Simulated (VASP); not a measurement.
Here is a VASP 6.6.1 calculation.

The input INCAR:

```
SYSTEM = LiH12ClO6
PREC = Accurate ; ENCUT = 650
EDIFF = 1E-6 ; ISMEAR = -1
SIGMA = 0.02 ; LREAL = .FALSE.
LASPH = .TRUE. ; NELM = 120
ALGO = Normal ; ISIF = 2
LWAVE = .FALSE. ; LCHARG = .TRUE.
GGA = PE ; LELF = .TRUE.
LVHAR = .TRUE. ; NBANDS = 45
GGA_COMPAT = .FALSE.
```

The input KPOINTS:

```
regular mesh
0
G
  1 1 1
  0 0 0
```

File POSCAR:

```
LiH12ClO6
1.0
    6.0731780000      0.0000000000      0.0000000000
    0.0000000000      6.0731780000      0.0000000000
    0.0000000000      0.0000000000      6.0731780000
O H Li Cl
6 12 1 1
Direct
    0.7523737984      0.3473963714      0.1738463783
    0.4014372706      0.3593341081      0.7279714179
    1.0482979422      0.7003088004      0.9400679512
    0.6499891819      0.8747150174      0.1321054644
   -0.0575481239      0.9148422786      0.4837994210
    0.8453399522      0.3611288851      0.5814912720
    0.6259655159      0.4370693564      0.1699275075
    0.6928003757      0.2598968777      0.3168192995
    0.4256749926      0.4080565398      0.5667049443
    0.4639910110      0.4894307396      0.8096749346
    1.0599063620      0.6100595109      1.0685838617
    1.0191863305      0.8229958022      1.0410200393
    0.5502555664      1.0027863501      0.1478303452
    0.6137478599      0.8512841218      0.2900458376
    0.0236778833      1.0482650105      0.4965275182
    0.0702926870      0.7964363962      0.4677122917
    0.7825721558      0.4990138606      0.6656481993
    0.7582850363      0.2397426850      0.6737658603
    0.1113585013      0.4079412788      0.7547284140
    0.3168686971      0.6010362285      0.3719469444
```

Potentials or basis: VASP PAW PBE potentials, release 64 (O, H, Li_sv, Cl).

The run is started by

```console
$ cat potpaw_PBE.64/O/POTCAR potpaw_PBE.64/H/POTCAR potpaw_PBE.64/Li_sv/POTCAR potpaw_PBE.64/Cl/POTCAR > POTCAR
$ mpirun -np 1 vasp_gam > vasp.out
```

(1) What does it give for the pressure?

(2) Predict the largest force.

Answers

(1) 0.9 GPa.

(2) 4.900 eV/Å.

Caveat: the k points lie up to 1.03 Å⁻¹ apart, too coarse for converged energies, forces and pressures.

Run time: the PBE single point behind this (20 atoms in its input) took 34 s of wall time on one MPI rank of Intel Xeon 8481C. The host was shared with other jobs.
